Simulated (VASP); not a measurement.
# TiGeRu4 (P4/mmm) in VASP: further runs

Runs on TiGeRu4. Level: PBE. Tasks: single point.

All numbers are computed with VASP 6.6.1; they aren't measurements. Logs are shortened: lines on timing, memory, paths and dates and some standing lists are left out, and cuts for length are marked.

### Step 1. The cell of the first run

It takes space group P4/mmm (No. 123, tetragonal). Conventional cell: a = 3.014 Å, b = 3.014 Å, c = 9.423 Å, α = 90.00°, β = 90.00°, γ = 90.00°. Ti (site symmetry 4/mmm) has 10 Ru at 2.61 to 3.27 Å and 4 Ti at 3.01 Å within 3.4 Å. Ge (site symmetry 4/mmm) has 10 Ru at 2.57 to 3.21 Å and 4 Ge at 3.01 Å within 3.4 Å. Within 3.4 Å of Ru (site symmetry 4mm) lie 4 Ti at 2.61 Å and 9 Ru at 2.77 to 3.01 Å and 1 Ge at 3.21 Å. Ru (site symmetry 4mm) has 4 Ge at 2.57 Å and 9 Ru at 2.77 to 3.01 Å and 1 Ti at 3.27 Å within 3.4 Å.

### Step 2. Single point, PBE

INCAR reads:

```
SYSTEM = TiGeRu4
ALGO = Normal
EDIFF = 1E-6
ENCUT = 500
GGA = PE
GGA_COMPAT = .False.
ISIF = 2
ISMEAR = 0
LASPH = .True.
LCHARG = .False.
LREAL = .False.
LWAVE = .False.
NBANDS = 50
NELM = 120
PREC = Accurate
SIGMA = 0.2
```

KPOINTS reads:

```
k-points
0
Gamma
  5 5 2
  0 0 0
```

POSCAR reads:

```
TiGeRu4
1.0
    3.0138129270      0.0000000000      0.0000000000
    0.0000000000      3.0138129270      0.0000000000
    0.0000000000      0.0000000000      9.4226872200
Ti Ge Ru
1 1 4
Direct
    0.0000000000      0.0000000000      0.0000000000
    0.5000000000      0.5000000000      0.5000000000
    0.5000000000      0.5000000000      0.1590097080
    0.0000000000      0.0000000000      0.3469822823
    0.5000000000      0.5000000000      0.8409902920
    0.0000000000      0.0000000000      0.6530177177
```

Potentials or basis: VASP PAW PBE potentials, release 64 (Ti_sv, Ge_d, Ru_pv).

On the command line:

```
> cat potpaw_PBE.64/Ti_sv/POTCAR potpaw_PBE.64/Ge_d/POTCAR potpaw_PBE.64/Ru_pv/POTCAR > POTCAR
> mpirun -np 1 vasp_std > vasp.out
```

OUTCAR:

```text
SYSTEM = TiGeRu4
   EDIFF = 1E-6
   ENCUT = 500
   GGA = PE
   ISIF = 2
   ISMEAR = 0
   LASPH = .True.
   LREAL = .False.
   NELM = 120
   PREC = Accurate

 ion  position               nearest neighbor table
   1  0.000  0.000  0.000-   3 2.61   5 2.61   3 2.61   5 2.61   3 2.61   5 2.61   3 2.61   5 2.61

   2  0.500  0.500  0.500-   4 2.57   6 2.57   4 2.57   6 2.57   4 2.57   6 2.57   4 2.57   6 2.57

   3  0.500  0.500  0.159-   1 2.61   1 2.61   1 2.61   1 2.61   4 2.77   4 2.77   4 2.77   4 2.77
                             5 3.00
   4  0.000  0.000  0.347-   2 2.57   2 2.57   2 2.57   2 2.57   3 2.77   3 2.77   3 2.77   3 2.77
                             6 2.88
   5  0.500  0.500  0.841-   1 2.61   1 2.61   1 2.61   1 2.61   6 2.77   6 2.77   6 2.77   6 2.77
                             3 3.00
   6  0.000  0.000  0.653-   2 2.57   2 2.57   2 2.57   2 2.57   5 2.77   5 2.77   5 2.77   5 2.77
                             4 2.88

  LATTYP: Found a simple tetragonal cell.
 ALAT       =     3.0138129270
 C/A-ratio  =     3.1265003662

  Lattice vectors:

 A1 = (   3.0138129270,   0.0000000000,   0.0000000000)
 A2 = (   0.0000000000,   3.0138129270,   0.0000000000)
 A3 = (   0.0000000000,   0.0000000000,   9.4226872200)

Analysis of symmetry for initial positions (statically):
=====================================================================
 Subroutine PRICEL returns:
 Original cell was already a primitive cell.

 Routine SETGRP: Setting up the symmetry group for a
 simple tetragonal supercell.

 Subroutine GETGRP returns: Found 16 space group operations
 (whereof 16 operations were pure point group operations)
 out of a pool of 16 trial point group operations.

The static configuration has the point symmetry D_4h.

Analysis of symmetry for dynamics (positions and initial velocities):
=====================================================================
 Subroutine PRICEL returns:
 Original cell was already a primitive cell.

 Routine SETGRP: Setting up the symmetry group for a
 simple tetragonal supercell.

 Subroutine GETGRP returns: Found 16 space group operations
 (whereof 16 operations were pure point group operations)
 out of a pool of 16 trial point group operations.

The dynamic configuration has the point symmetry D_4h.

 Subroutine INISYM returns: Found 16 space group operations
 (whereof 16 operations are pure point group operations),
 and found     1 'primitive' translations

----------------------------------------------------------------------------------------

                                     Primitive cell

  volume of cell :      85.5869

  direct lattice vectors                    reciprocal lattice vectors
     3.013812927  0.000000000  0.000000000     0.331805598  0.000000000  0.000000000
     0.000000000  3.013812927  0.000000000     0.000000000  0.331805598  0.000000000
     0.000000000  0.000000000  9.422687220     0.000000000  0.000000000  0.106126838

  length of vectors
     3.013812927  3.013812927  9.422687220     0.331805598  0.331805598  0.106126838

  position of ions in fractional coordinates (direct lattice)
     0.000000000  0.000000000  0.000000000
     0.500000000  0.500000000  0.500000000
     0.500000000  0.500000000  0.159009708
     0.000000000  0.000000000  0.346982282
     0.500000000  0.500000000  0.840990292
     0.000000000  0.000000000  0.653017718

  ion indices of the primitive-cell ions
   primitive index   ion index
                 1           1
                 2           2
                 3           3
                 4           4
                 5           5
                 6           6

----------------------------------------------------------------------------------------

 KPOINTS: k-points

Automatic generation of k-mesh.
 Grid dimensions read from file:
 generate k-points for:    5    5    2

 Generating k-lattice:

  Cartesian coordinates                     Fractional coordinates (reciprocal lattice)
     0.066361120  0.000000000  0.000000000     0.200000000  0.000000000  0.000000000
     0.000000000  0.066361120  0.000000000     0.000000000  0.200000000  0.000000000
     0.000000000  0.000000000  0.053063419     0.000000000  0.000000000  0.500000000

  Length of vectors
     0.066361120  0.066361120  0.053063419

  Shift w.r.t. Gamma in fractional coordinates (k-lattice)
     0.000000000  0.000000000  0.000000000

 Subroutine IBZKPT returns following result:
 ===========================================

 Found     12 irreducible k-points:

 Following reciprocal coordinates:
            Coordinates               Weight
  0.000000  0.000000  0.000000      1.000000
  0.200000  0.000000  0.000000      4.000000
  0.400000  0.000000  0.000000      4.000000
  0.200000  0.200000  0.000000      4.000000
  0.400000  0.200000  0.000000      8.000000
  0.400000  0.400000  0.000000      4.000000
  0.000000  0.000000  0.500000      1.000000
  0.200000  0.000000  0.500000      4.000000
  0.400000  0.000000  0.500000      4.000000
  0.200000  0.200000  0.500000      4.000000
  0.400000  0.200000  0.500000      8.000000
  0.400000  0.400000  0.500000      4.000000
   k-points           NKPTS =     12   k-points in BZ     NKDIM =     12   number of bands    NBANDS=     50
   number of dos      NEDOS =    301   number of ions     NIONS =      6
   total plane-waves  NPLWV =  40320
   dimension x,y,z NGX =    24 NGY =   24 NGZ =   70
   dimension x,y,z NGXF=    48 NGYF=   48 NGZF=  140
   ions per type =               1   1   4
   NGX,Y,Z   is equivalent  to a cutoff of  13.24, 13.24, 12.35 a.u.
   NGXF,Y,Z  is equivalent  to a cutoff of  26.48, 26.48, 24.70 a.u.
 SYSTEM =  TiGeRu4
   PREC   = accura    normal or accurate (medium, high low for compatibility)
   ISTART =      0    job   : 0-new  1-cont  2-samecut
   ICHARG =      2    charge: 1-file 2-atom 10-const
   ISPIN  =      1    spin polarized calculation?
   LNONCOLLINEAR =      F non collinear calculations
   LSORBIT =      F    spin-orbit coupling
   LASPH  =      T    aspherical Exc in radial PAW
   ENCUT  =  500.0 eV  36.75 Ry    6.06 a.u.   5.49  5.49 17.18*2*pi/ulx,y,z
   NELM   =    120;   NELMIN=  2; NELMDL= -5     # of ELM steps
   EDIFF  = 0.1E-05   stopping-criterion for ELM
   LREAL  =      F    real-space projection
   EDIFFG = 0.1E-04   stopping-criterion for IOM
   NSW    =      0    number of steps for IOM
   IBRION =     -1    ionic relax: 0-MD 1-quasi-New 2-CG
   NFREE  =      0    steps in history (QN), initial steepest desc. (CG)
   ISIF   =      2    stress and relaxation
   ISYM   =      2    0-nonsym 1-usesym 2-fastsym
   POTIM  = 0.5000    time-step for ionic-motion
   TEBEG  =    0.0;   TEEND  =   0.0 temperature during run
   PSTRESS=    0.0 pullay stress
   NELECT =      82.0000    total number of electrons
   NUPDOWN=      -1.0000    fix difference up-down
   EMIN   =  10.00;   EMAX   =-10.00  energy-range for DOS
   EFERMI =   0.00;   METHOD = LEGACY
   ISMEAR =     0;   SIGMA  =   0.20  broadening in eV -4-tet -1-fermi 0-gaus
   EFERMI_NEDOS =   21; number of points for ismear=-14 and -15
   IALGO  =     38    algorithm
   IMIX   =      4    mixing-type and parameters
     AMIX     =   0.40;   BMIX     =  1.00
     AMIX_MAG =   1.60;   BMIX_MAG =  1.00
  volume/ion in A,a.u.               =      14.26        96.26
  Fermi-wavevector in a.u.,A,eV,Ry     =   1.613901  3.049831 35.438792  2.604678
  Thomas-Fermi vector in A             =   2.708896
   LORBIT       =      0    0 simple, 1 ext, 2 COOP (PROOUT), +10 PAW based schemes
   GGA     = PE    functional components
   LHFCALC =     F    Hartree Fock is set to
   AEXX    =    0.0000 exact exchange contribution
   IVDW    =     0    specifies the selected vdW correction
   LEPSILON=     F    determine dielectric tensor
   LRPA    =     F    only Hartree local field effects (RPA)
 non-spin polarized calculation
 Gauss-broadening in eV      SIGMA  =   0.20
  energy-cutoff  :      500.00
  volume of cell :       85.59
 maximum number of plane-waves:      2195
 NGX is ok and might be reduce to    24

 number of electron      81.9999967 magnetization

 Free energy of the ion-electron system (eV)
  ---------------------------------------------------
  ext. energy  EPLUGINS =         0.00000000
  ---------------------------------------------------
  free energy    TOTEN  =       -49.93376311 eV

  energy without entropy =      -49.80949296  energy(sigma->0) =      -49.87162803

 E-fermi :  11.4086     XC(G=0): -13.4020

 val. band max:       11.3848254091   @ k =   0.4000   0.4000   0.0000
 cond. band min:      11.4180446226   @ k =   0.2000   0.2000   0.0000
 fundamental gap:      0.0332192135
 Fermi energy:        11.4086289349

 k-point     1 :       0.0000    0.0000    0.0000
  band No.  band energies     occupation
      1     -45.5452      2.00000
      2     -31.5743      2.00000
      3     -31.4478      2.00000
      4     -31.3241      2.00000
      5     -31.3241      2.00000
      6     -31.3104      2.00000
[... 42 lines left out ...]
     49      13.8220      0.00000
     50      14.4212      0.00000

 k-point     2 :       0.2000    0.0000    0.0000
  band No.  band energies     occupation
      1     -45.5360      2.00000
      2     -31.5692      2.00000
      3     -31.4491      2.00000
      4     -31.4294      2.00000
      5     -31.3982      2.00000
      6     -31.3011      2.00000
[... 42 lines left out ...]
     49      14.2150      0.00000
     50      14.4357      0.00000

 k-point     3 :       0.4000    0.0000    0.0000
  band No.  band energies     occupation
      1     -45.5210      2.00000
      2     -31.5766      2.00000
      3     -31.5397      2.00000
      4     -31.5050      2.00000
      5     -31.4900      2.00000
      6     -31.2685      2.00000
[... 42 lines left out ...]
     49      14.3028      0.00000
     50      14.3564      0.00000

 k-point     4 :       0.2000    0.2000    0.0000
  band No.  band energies     occupation
      1     -45.5264      2.00000
      2     -31.5560      2.00000
      3     -31.4464      2.00000
      4     -31.4173      2.00000
      5     -31.3956      2.00000
      6     -31.3801      2.00000
[... 42 lines left out ...]
     49      13.9617      0.00000
     50      14.7451      0.00000

 k-point     5 :       0.4000    0.2000    0.0000
  band No.  band energies     occupation
      1     -45.5108      2.00000
      2     -31.5533      2.00000
      3     -31.5154      2.00000
      4     -31.4859      2.00000
      5     -31.4773      2.00000
      6     -31.3620      2.00000
[... 42 lines left out ...]
     49      14.0164      0.00000
     50      14.5099      0.00000

 k-point     6 :       0.4000    0.4000    0.0000
  band No.  band energies     occupation
      1     -45.4943      2.00000
      2     -31.5277      2.00000
      3     -31.5101      2.00000
      4     -31.4959      2.00000
      5     -31.4918      2.00000
      6     -31.4346      2.00000
[... 42 lines left out ...]
     49      14.4802      0.00000
     50      15.2997      0.00000

 k-point     7 :       0.0000    0.0000    0.5000
  band No.  band energies     occupation
      1     -45.5452      2.00000
      2     -31.5508      2.00000
      3     -31.4927      2.00000
      4     -31.3177      2.00000
      5     -31.3177      2.00000
      6     -31.3173      2.00000
[... 42 lines left out ...]
     49      13.7384      0.00000
     50      14.4221      0.00000

 k-point     8 :       0.2000    0.0000    0.5000
  band No.  band energies     occupation
      1     -45.5360      2.00000
      2     -31.5475      2.00000
      3     -31.4963      2.00000
      4     -31.4103      2.00000
      5     -31.4042      2.00000
      6     -31.2956      2.00000
[... 42 lines left out ...]
     49      14.2584      0.00000
     50      14.3450      0.00000

 k-point     9 :       0.4000    0.0000    0.5000
  band No.  band energies     occupation
      1     -45.5210      2.00000
      2     -31.5756      2.00000
      3     -31.5330      2.00000
      4     -31.5057      2.00000
      5     -31.5000      2.00000
      6     -31.2718      2.00000
[... 42 lines left out ...]
     49      13.6391      0.00000
     50      14.4147      0.00000

 k-point    10 :       0.2000    0.2000    0.5000
  band No.  band energies     occupation
      1     -45.5264      2.00000
      2     -31.5377      2.00000
      3     -31.4898      2.00000
      4     -31.3883      2.00000
      5     -31.3880      2.00000
      6     -31.3854      2.00000
[... 42 lines left out ...]
     49      14.0796      0.00000
     50      14.3502      0.00000

 k-point    11 :       0.4000    0.2000    0.5000
  band No.  band energies     occupation
      1     -45.5108      2.00000
      2     -31.5496      2.00000
      3     -31.5100      2.00000
      4     -31.4905      2.00000
      5     -31.4866      2.00000
      6     -31.3516      2.00000
[... 42 lines left out ...]
     49      13.8275      0.00000
     50      15.1650      0.00000

 k-point    12 :       0.4000    0.4000    0.5000
  band No.  band energies     occupation
      1     -45.4943      2.00000
      2     -31.5196      2.00000
      3     -31.5063      2.00000
      4     -31.5020      2.00000
      5     -31.5005      2.00000
      6     -31.4308      2.00000
[... 42 lines left out ...]
     49      14.0826      0.00000
     50      15.2371      0.00000

------------------------ aborting loop because EDIFF is reached ----------------------------------------

  FORCE on cell =-STRESS in cart. coord.  units (eV):
  Direction    XX          YY          ZZ          XY          YZ          ZX
  --------------------------------------------------------------------------------------
  -------------------------------------------------------------------------------------
  Total       -0.0064085     -0.0064085      0.1248723      0.0000000      0.0000000      0.0000000
  in kB       -0.1199668     -0.1199668      2.3375945      0.0000000      0.0000000      0.0000000
  external PRESSURE =       0.6992203 kB  Pullay stress =       0.0000000 kB

 VOLUME and BASIS-vectors are now :
 -----------------------------------------------------------------------------
  energy-cutoff  :      500.00
  volume of cell :       85.59
      direct lattice vectors                 reciprocal lattice vectors
     3.013812927  0.000000000  0.000000000     0.331805598  0.000000000  0.000000000
     0.000000000  3.013812927  0.000000000     0.000000000  0.331805598  0.000000000
     0.000000000  0.000000000  9.422687220     0.000000000  0.000000000  0.106126838

 POSITION                                       TOTAL-FORCE (eV/Angst)
 -----------------------------------------------------------------------------------
      0.00000      0.00000      0.00000        -0.000000     -0.000000      0.000000
      1.50691      1.50691      4.71134        -0.000000     -0.000000      0.000000
      1.50691      1.50691      1.49830        -0.000000      0.000000     -0.047902
      0.00000      0.00000      3.26951        -0.000000     -0.000000     -0.002177
      1.50691      1.50691      7.92439         0.000000      0.000000      0.047902
      0.00000      0.00000      6.15318        -0.000000     -0.000000      0.002177
 -----------------------------------------------------------------------------------
    total drift:                                0.000000     -0.000000     -0.000000

  FREE ENERGIE OF THE ION-ELECTRON SYSTEM (eV)
  ---------------------------------------------------
  free  energy   TOTEN  =       -49.9337631116 eV

  energy  without entropy=      -49.8094929557  energy(sigma->0) =      -49.87162803
```

It took 76 s on 1 thread of Intel Xeon 8481C, shared host; peak memory 0.22 GiB.

What came out:

```yaml
Free_energy: -49.9338 eV
Pressure: 0.1 GPa
Largest_force: 0.048 eV/Å
Band_gap_on_the_k_mesh: zero (bands 41 and 42 overlap by 0.81 eV)
```

Forces on the atoms (eV/Å):
```
Ti   0.000  0.000  0.000
Ge   0.000  0.000  0.000
Ru   0.000  0.000 -0.048
Ru   0.000  0.000 -0.002
Ru   0.000  0.000  0.048
Ru   0.000  0.000  0.002
```

Stress tensor (GPa, compression positive):
```
-0.01  0.00  0.00
 0.00 -0.01  0.00
 0.00  0.00  0.23
```

Levels at points of the mesh, in eV from the Fermi level:
| k point | band 40 | band 41 | band 42 | band 43 | band 44 | band 45 |
| --- | --- | --- | --- | --- | --- | --- |
| (0.00, 0.00, 0.00) | -0.34 | -0.34 | -0.15 | 0.27 | 0.28 | 0.37 |
| (0.00, 0.00, 0.50) | -0.15 | -0.08 | -0.08 | -0.07 | 0.23 | 0.53 |

Caveat: the k points lie up to 0.42 Å⁻¹ apart, too coarse for converged energies and pressures of a metal.

### Step 3. Single point, PBE

This run uses another cell than the first one, of 20.73 Å³/atom.

INCAR reads:

```
SYSTEM = TiGeRu4
PREC = Accurate
ENCUT = 500
EDIFF = 1E-6
ISMEAR = 0
SIGMA = 0.2
LREAL = .FALSE.
LASPH = .TRUE.
NELM = 120
ALGO = Normal
ISIF = 2
LWAVE = .FALSE.
LCHARG = .FALSE.
GGA = PE
NBANDS = 50
GGA_COMPAT = .FALSE.
```

KPOINTS reads:

```
Automatic mesh
0
G
  3 3 5
  0 0 0
```

POSCAR reads:

```
TiGeRu4
1.0
    5.7094941591      0.0000000000      0.0000000000
    0.0000000000      5.7094941591      0.0000000000
    0.0000000000      0.0000000000      3.8159587565
Ti Ge Ru
1 1 4
Direct
    0.5000000000      0.5000000000      0.5000000000
    0.0000000000      0.0000000000      0.5000000000
    0.8009113731      0.5000000000      0.0000000000
    0.1990886269      0.5000000000      0.0000000000
    0.5000000000      0.8009113731      0.0000000000
    0.5000000000      0.1990886269      0.0000000000
```

Potentials or basis: VASP PAW PBE potentials, release 64 (Ti_sv, Ge_d, Ru_pv).

On the command line:

```
> cat potpaw_PBE.64/Ti_sv/POTCAR potpaw_PBE.64/Ge_d/POTCAR potpaw_PBE.64/Ru_pv/POTCAR > POTCAR
> mpirun -np 1 vasp_std > vasp.out
```

Wall time 62 s (1 thread of Intel Xeon (Emerald Rapids), shared host); peak memory 0.23 GiB.

It converged, with:

```
Free energy            : -43.1596 eV
Pressure               : 0.3 GPa
Largest force          : 0.037 eV/Å
Band gap on the k mesh : zero (bands 41 and 42 overlap by 0.23 eV)
```

Forces in eV/Å, atoms in the order of the input:
```
Ti   0.000  0.000  0.000
Ge   0.000  0.000  0.000
Ru  -0.037  0.000  0.000
Ru   0.037  0.000  0.000
Ru   0.000 -0.037  0.000
Ru   0.000  0.037  0.000
```

Stress tensor (GPa, compression positive):
```
 0.64  0.00  0.00
 0.00  0.64  0.00
 0.00  0.00 -0.32
```

Levels at points of the mesh, in eV from the Fermi level:
```csv
k point,band 38,band 39,band 40,band 41,band 42,band 43,band 44,band 45
"(0.00, 0.00, 0.00)",-1.39,-1.39,-0.41,-0.41,0.63,0.93,0.93,1.17
```

Caveat: the k points lie up to 0.37 Å⁻¹ apart.

The gap in the log of VASP goes by the Fermi energy; the results here count the filled bands.